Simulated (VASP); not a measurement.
# Si2Mo (I4/mmm) in VASP: further runs

Si2Mo is run at these levels: PBE; tasks: single point.

Everything below comes from runs of VASP 6.6.1. Logs are shortened: lines on timing, memory, paths and dates and some standing lists are left out, and cuts for length are marked.

## (1) The cell of the first run

Symmetry: I4/mmm, No. 139, tetragonal system. Conventional cell: a = 3.116 Å, b = 3.116 Å, c = 8.390 Å, α = 90.00°, β = 90.00°, γ = 90.00°. Si (site symmetry 4mm) has 5 Mo at 2.60 to 2.81 Å and 9 Si at 2.63 to 3.12 Å within 3.4 Å. Within 3.4 Å of Mo (site symmetry 4/mmm) lie 10 Si at 2.60 to 2.81 Å and 4 Mo at 3.12 Å.

## (2) Single point, PBE

Contents of INCAR:

```
SYSTEM = Si2Mo
PREC     = Accurate       ! precision mode
ENCUT    = 520            ! plane-wave cutoff, eV
EDIFF    = 1E-7           ! SCF threshold, eV
ISMEAR   = 0              ! smearing method
SIGMA    = 0.15           ! smearing width, eV
LREAL    = .False.        ! projectors in reciprocal space
LASPH    = .True.         ! aspherical terms in the spheres
NELM     = 60             ! most SCF steps
ALGO     = Normal         ! electronic algorithm
ISIF     = 2              ! what is computed and relaxed
LWAVE    = .False.        ! write WAVECAR
LCHARG   = .False.        ! write CHGCAR
GGA      = PE             ! functional
NBANDS   = 18             ! bands
```

Contents of KPOINTS:

```
regular mesh
0
Gamma
  22 22 22
  0 0 0
```

Contents of POSCAR:

```
Si2Mo
1.0
   -1.5581271570      1.5581271570      4.1947538670
    1.5581271570     -1.5581271570      4.1947538670
    1.5581271570      1.5581271570     -4.1947538670
Si Mo
2 1
Direct
    0.3350991396      0.3350991396      0.0000000000
    0.6649008604      0.6649008604      0.0000000000
    0.0000000000      0.0000000000      0.0000000000
```

Potentials or basis: VASP PAW PBE potentials, release 64 (Si, Mo_sv).

The run is started by

```sh
> cat potpaw_PBE.64/Si/POTCAR potpaw_PBE.64/Mo_sv/POTCAR > POTCAR
> mpirun -np 1 vasp_std > vasp.out
```

OUTCAR:

```text
SYSTEM = Si2Mo
   PREC = Accurate
   ENCUT = 520
   EDIFF = 1E-7
   ISMEAR = 0
   LREAL = .False.
   LASPH = .True.
   NELM = 60
   ISIF = 2
   GGA = PE

 ion  position               nearest neighbor table
   1  0.335  0.335  0.000-   3 2.60   3 2.60   3 2.60   3 2.60   2 2.63   2 2.63   2 2.63   2 2.63
                             2 2.77   3 2.81
   2  0.665  0.665  0.000-   3 2.60   3 2.60   3 2.60   3 2.60   1 2.63   1 2.63   1 2.63   1 2.63
                             1 2.77   3 2.81
   3  0.000  0.000  0.000-   2 2.60   1 2.60   2 2.60   1 2.60   2 2.60   1 2.60   1 2.60   2 2.60
                             1 2.81   2 2.81

  LATTYP: Found a body centered tetragonal cell.
 ALAT       =     3.1162543140
 C/A-ratio  =     2.6921768536

  Lattice vectors:

 A1 = (  -1.5581271570,   1.5581271570,   4.1947538670)
 A2 = (   1.5581271570,  -1.5581271570,   4.1947538670)
 A3 = (   1.5581271570,   1.5581271570,  -4.1947538670)

Analysis of symmetry for initial positions (statically):
=====================================================================
 Subroutine PRICEL returns:
 Original cell was already a primitive cell.

 Routine SETGRP: Setting up the symmetry group for a
 body centered tetragonal supercell.

 Subroutine GETGRP returns: Found 16 space group operations
 (whereof 16 operations were pure point group operations)
 out of a pool of 16 trial point group operations.

The static configuration has the point symmetry D_4h.

Analysis of symmetry for dynamics (positions and initial velocities):
=====================================================================
 Subroutine PRICEL returns:
 Original cell was already a primitive cell.

 Routine SETGRP: Setting up the symmetry group for a
 body centered tetragonal supercell.

 Subroutine GETGRP returns: Found 16 space group operations
 (whereof 16 operations were pure point group operations)
 out of a pool of 16 trial point group operations.

The dynamic configuration has the point symmetry D_4h.

 Subroutine INISYM returns: Found 16 space group operations
 (whereof 16 operations are pure point group operations),
 and found     1 'primitive' translations

----------------------------------------------------------------------------------------

                                     Primitive cell

  volume of cell :      40.7354

  direct lattice vectors                    reciprocal lattice vectors
    -1.558127157  1.558127157  4.194753867     0.000000000  0.320898072  0.119196505
     1.558127157 -1.558127157  4.194753867     0.320898072  0.000000000  0.119196505
     1.558127157  1.558127157 -4.194753867     0.320898072  0.320898072  0.000000000

  length of vectors
     4.738299324  4.738299324  4.738299324     0.342320580  0.342320580  0.453818405

  position of ions in fractional coordinates (direct lattice)
     0.335099140  0.335099140  0.000000000
     0.664900860  0.664900860  0.000000000
     0.000000000  0.000000000  0.000000000

  ion indices of the primitive-cell ions
   primitive index   ion index
                 1           1
                 2           2
                 3           3

----------------------------------------------------------------------------------------

 KPOINTS: regular mesh

Automatic generation of k-mesh.
 Grid dimensions read from file:
 generate k-points for:   22   22   22

 Generating k-lattice:

  Cartesian coordinates                     Fractional coordinates (reciprocal lattice)
     0.000000000  0.014586276  0.005418023     0.045454545  0.000000000  0.000000000
     0.014586276  0.000000000  0.005418023     0.000000000  0.045454545  0.000000000
     0.014586276  0.014586276  0.000000000     0.000000000  0.000000000  0.045454545

  Length of vectors
     0.015560026  0.015560026  0.020628109

  Shift w.r.t. Gamma in fractional coordinates (k-lattice)
     0.000000000  0.000000000  0.000000000

 Subroutine IBZKPT returns following result:
 ===========================================

 Found    834 irreducible k-points:

 Following reciprocal coordinates:
            Coordinates               Weight
  0.000000  0.000000  0.000000      1.000000
  0.045455  0.000000 -0.000000      8.000000
  0.090909  0.000000 -0.000000      8.000000
  0.136364  0.000000 -0.000000      8.000000
  0.181818  0.000000 -0.000000      8.000000
  0.227273  0.000000  0.000000      8.000000
[... 16 lines left out ...]
  0.500000  0.045455  0.000000     16.000000
 -0.454545  0.045455  0.000000     16.000000
 [... further k-points ...]
   k-points           NKPTS =    834   k-points in BZ     NKDIM =    834   number of bands    NBANDS=     18
   number of dos      NEDOS =    301   number of ions     NIONS =      3
   total plane-waves  NPLWV =  46656
   dimension x,y,z NGX =    36 NGY =   36 NGZ =   36
   dimension x,y,z NGXF=    72 NGYF=   72 NGZF=   72
   ions per type =               2   1
   NGX,Y,Z   is equivalent  to a cutoff of  12.63, 12.63, 12.63 a.u.
   NGXF,Y,Z  is equivalent  to a cutoff of  25.26, 25.26, 25.26 a.u.
 SYSTEM =  Si2Mo
   PREC   = accura    normal or accurate (medium, high low for compatibility)
   ISTART =      0    job   : 0-new  1-cont  2-samecut
   ICHARG =      2    charge: 1-file 2-atom 10-const
   ISPIN  =      1    spin polarized calculation?
   LNONCOLLINEAR =      F non collinear calculations
   LSORBIT =      F    spin-orbit coupling
   LASPH  =      T    aspherical Exc in radial PAW
   ENCUT  =  520.0 eV  38.22 Ry    6.18 a.u.   8.81  8.81  8.81*2*pi/ulx,y,z
   NELM   =     60;   NELMIN=  2; NELMDL= -5     # of ELM steps
   EDIFF  = 0.1E-06   stopping-criterion for ELM
   LREAL  =      F    real-space projection
   EDIFFG = 0.1E-05   stopping-criterion for IOM
   NSW    =      0    number of steps for IOM
   IBRION =     -1    ionic relax: 0-MD 1-quasi-New 2-CG
   NFREE  =      0    steps in history (QN), initial steepest desc. (CG)
   ISIF   =      2    stress and relaxation
   ISYM   =      2    0-nonsym 1-usesym 2-fastsym
   POTIM  = 0.5000    time-step for ionic-motion
   TEBEG  =    0.0;   TEEND  =   0.0 temperature during run
   PSTRESS=    0.0 pullay stress
   NELECT =      22.0000    total number of electrons
   NUPDOWN=      -1.0000    fix difference up-down
   EMIN   =  10.00;   EMAX   =-10.00  energy-range for DOS
   EFERMI =   0.00;   METHOD = LEGACY
   ISMEAR =     0;   SIGMA  =   0.15  broadening in eV -4-tet -1-fermi 0-gaus
   EFERMI_NEDOS =   21; number of points for ismear=-14 and -15
   IALGO  =     38    algorithm
   IMIX   =      4    mixing-type and parameters
     AMIX     =   0.40;   BMIX     =  1.00
     AMIX_MAG =   1.60;   BMIX_MAG =  1.00
  volume/ion in A,a.u.               =      13.58        91.63
  Fermi-wavevector in a.u.,A,eV,Ry     =   1.333189  2.519361 24.182889  1.777392
  Thomas-Fermi vector in A             =   2.462066
   LORBIT       =      0    0 simple, 1 ext, 2 COOP (PROOUT), +10 PAW based schemes
   GGA     = PE    functional components
   LHFCALC =     F    Hartree Fock is set to
   AEXX    =    0.0000 exact exchange contribution
   IVDW    =     0    specifies the selected vdW correction
   LEPSILON=     F    determine dielectric tensor
   LRPA    =     F    only Hartree local field effects (RPA)
 non-spin polarized calculation
 Gauss-broadening in eV      SIGMA  =   0.15
  energy-cutoff  :      520.00
  volume of cell :       40.74
 maximum number of plane-waves:      1115
   NGX = 17   NGY = 17   NGZ = 17

 number of electron      21.9999999 magnetization

 Free energy of the ion-electron system (eV)
  ---------------------------------------------------
  ext. energy  EPLUGINS =         0.00000000
  ---------------------------------------------------
  free energy    TOTEN  =       -23.00315695 eV

  energy without entropy =      -22.99665051  energy(sigma->0) =      -22.99990373

 E-fermi :  12.2248     XC(G=0): -12.3755

 val. band max:       12.2215035027   @ k =   0.5000   0.5000   0.2727
 cond. band min:      12.2266282575   @ k =  -0.3636   0.4545   0.3182
 fundamental gap:      0.0051247547
 Fermi energy:        12.2248317292

 k-point     1 :       0.0000    0.0000    0.0000
  band No.  band energies     occupation
      1     -48.5941      2.00000
      2     -22.8043      2.00000
      3     -22.5954      2.00000
      4     -22.5954      2.00000
      5      -1.2977      2.00000
      6       5.6511      2.00000
[... 10 lines left out ...]
     17      16.8513      0.00000
     18      16.8513      0.00000

 k-point     2 :       0.0455    0.0000   -0.0000
  band No.  band energies     occupation
      1     -48.5936      2.00000
      2     -22.8036      2.00000
      3     -22.6021      2.00000
      4     -22.5947      2.00000
      5      -1.2593      2.00000
      6       5.6495      2.00000
[... 10 lines left out ...]
     17      16.9511      0.00000
     18      17.2985      0.00000

 k-point     3 :       0.0909    0.0000   -0.0000
  band No.  band energies     occupation
      1     -48.5921      2.00000
      2     -22.8016      2.00000
      3     -22.6218      2.00000
      4     -22.5929      2.00000
      5      -1.1448      2.00000
      6       5.6410      2.00000
[... 10 lines left out ...]
     17      17.2967      0.00000
     18      18.1216      0.00000

 k-point     4 :       0.1364    0.0000   -0.0000
  band No.  band energies     occupation
      1     -48.5897      2.00000
      2     -22.7985      2.00000
      3     -22.6527      2.00000
      4     -22.5900      2.00000
      5      -0.9560      2.00000
      6       5.6142      2.00000
[... 10 lines left out ...]
     17      17.8477      0.00000
     18      19.0896      0.00000

 k-point     5 :       0.1818    0.0000   -0.0000
  band No.  band energies     occupation
      1     -48.5866      2.00000
      2     -22.7944      2.00000
      3     -22.6922      2.00000
      4     -22.5863      2.00000
      5      -0.6958      2.00000
      6       5.5480      2.00000
[... 10 lines left out ...]
     17      18.4886      0.00000
     18      20.1464      0.00000

 k-point     6 :       0.2273    0.0000    0.0000
  band No.  band energies     occupation
      1     -48.5832      2.00000
      2     -22.7898      2.00000
      3     -22.7369      2.00000
      4     -22.5820      2.00000
      5      -0.3680      2.00000
      6       5.4117      2.00000
[... 10 lines left out ...]
     17      19.1052      0.00000
     18      21.1956      0.00000

 k-point     7 :       0.2727    0.0000    0.0000
  band No.  band energies     occupation
      1     -48.5795      2.00000
      2     -22.7860      2.00000
      3     -22.7821      2.00000
      4     -22.5776      2.00000
      5       0.0223      2.00000
      6       5.1734      2.00000
[... 10 lines left out ...]
     17      19.5022      0.00000
     18      21.4996      0.00000

 k-point     8 :       0.3182    0.0000   -0.0000
  band No.  band energies     occupation
      1     -48.5761      2.00000
      2     -22.8275      2.00000
      3     -22.7801      2.00000
      4     -22.5733      2.00000
      5       0.4693      2.00000
      6       4.8193      2.00000
[... 10 lines left out ...]
     17      19.4287      0.00000
     18      21.1517      0.00000
[... 229 lines left out ...]
     17      19.1468      0.00000
     18      20.9687      0.00000

 k-point    20 :       0.3636    0.0455   -0.0000
  band No.  band energies     occupation
      1     -48.5725      2.00000
      2     -22.8649      2.00000
      3     -22.7757      2.00000
      4     -22.5760      2.00000
      5       1.0457      2.00000
      6       4.3353      2.00000
[... 10 lines left out ...]
     17      18.9211      0.00000
     18      20.6548      0.00000

 k-point    21 :       0.4091    0.0455    0.0000
  band No.  band energies     occupation
      1     -48.5701      2.00000
      2     -22.8946      2.00000
      3     -22.7724      2.00000
      4     -22.5731      2.00000
      5       1.5794      2.00000
      6       3.8226      2.00000
[... 10 lines left out ...]
     17      18.7970      0.00000
     18      20.1926      0.00000

 k-point    22 :       0.4545    0.0455   -0.0000
  band No.  band energies     occupation
      1     -48.5686      2.00000
      2     -22.9134      2.00000
      3     -22.7702      2.00000
      4     -22.5712      2.00000
      5       2.1382      2.00000
      6       3.2567      2.00000
[... 10 lines left out ...]
     17      18.8638      0.00000
     18      19.6770      0.00000

 k-point    23 :       0.5000    0.0455    0.0000
  band No.  band energies     occupation
      1     -48.5681      2.00000
      2     -22.9198      2.00000
      3     -22.7694      2.00000
      4     -22.5705      2.00000
      5       2.5746      2.00000
      6       2.8070      2.00000
[... 10 lines left out ...]
     17      19.1402      0.00000
     18      19.3120      0.00000

 k-point    24 :      -0.4545    0.0455    0.0000
  band No.  band energies     occupation
      1     -48.5686      2.00000
      2     -22.9133      2.00000
      3     -22.7699      2.00000
      4     -22.5712      2.00000
      5       2.0500      2.00000
      6       3.3237      2.00000
[... 10 lines left out ...]
     17      19.0579      0.00000
     18      19.7161      0.00000

 [... further k-points ...]

------------------------ aborting loop because EDIFF is reached ----------------------------------------

  FORCE on cell =-STRESS in cart. coord.  units (eV):
  Direction    XX          YY          ZZ          XY          YZ          ZX
  --------------------------------------------------------------------------------------
  -------------------------------------------------------------------------------------
  Total        2.6379839      2.6379839     -4.9999061      0.0000000      0.0000000      0.0000000
  in kB      103.7553407    103.7553407   -196.6528114      0.0000000      0.0000000      0.0000000
  external PRESSURE =       3.6192900 kB  Pullay stress =       0.0000000 kB

 VOLUME and BASIS-vectors are now :
 -----------------------------------------------------------------------------
  energy-cutoff  :      520.00
  volume of cell :       40.74
      direct lattice vectors                 reciprocal lattice vectors
    -1.558127157  1.558127157  4.194753867     0.000000000  0.320898072  0.119196505
     1.558127157 -1.558127157  4.194753867     0.320898072  0.000000000  0.119196505
     1.558127157  1.558127157 -4.194753867     0.320898072  0.320898072  0.000000000

 POSITION                                       TOTAL-FORCE (eV/Angst)
 -----------------------------------------------------------------------------------
      0.00000      0.00000      2.81132         0.000000      0.000000      0.127219
      0.00000      0.00000      5.57819        -0.000000     -0.000000     -0.127219
      0.00000      0.00000      0.00000        -0.000000     -0.000000      0.000000
 -----------------------------------------------------------------------------------
    total drift:                               -0.000000     -0.000000      0.000000

  FREE ENERGIE OF THE ION-ELECTRON SYSTEM (eV)
  ---------------------------------------------------
  free  energy   TOTEN  =       -23.0031569483 eV

  energy  without entropy=      -22.9966505075  energy(sigma->0) =      -22.99990373
```

Run time: 6.8 min. Hardware: 1 thread of Intel Xeon 6975P-C (Granite Rapids), shared host; peak memory 0.66 GiB.

Results:

```
Free energy            : -23.0032 eV
Pressure               : 0.4 GPa
Largest force          : 0.127 eV/Å
Band gap on the k mesh : zero (bands 11 and 12 overlap by 1.09 eV)
```

Forces in eV/Å, atoms in the order of the input:
```
Si   0.000  0.000  0.127
Si   0.000  0.000 -0.127
Mo   0.000  0.000  0.000
```

Levels at points of the mesh, in eV from the Fermi level:
```
           k point  band 8  band 9  band 10  band 11  band 12  band 13  band 14  band 15
(0.00, 0.00, 0.00)   -3.22   -2.26    -2.26     0.74     3.21     3.22     3.59     4.05
(0.50, 0.00, 0.00)   -4.69   -2.81    -2.18    -0.33     2.27     3.13     3.47     3.56
(0.50, 0.50, 0.00)   -5.25   -4.35    -3.64    -1.21     2.16     2.27     2.29     2.62
(0.50, 0.50, 0.50)   -2.35   -0.71    -0.71     0.05     0.05     0.81     2.94     4.64
```

Caveat: the stress differs along the axes, from -20 to 10 GPa.

(Continued in part 2 of 2.)
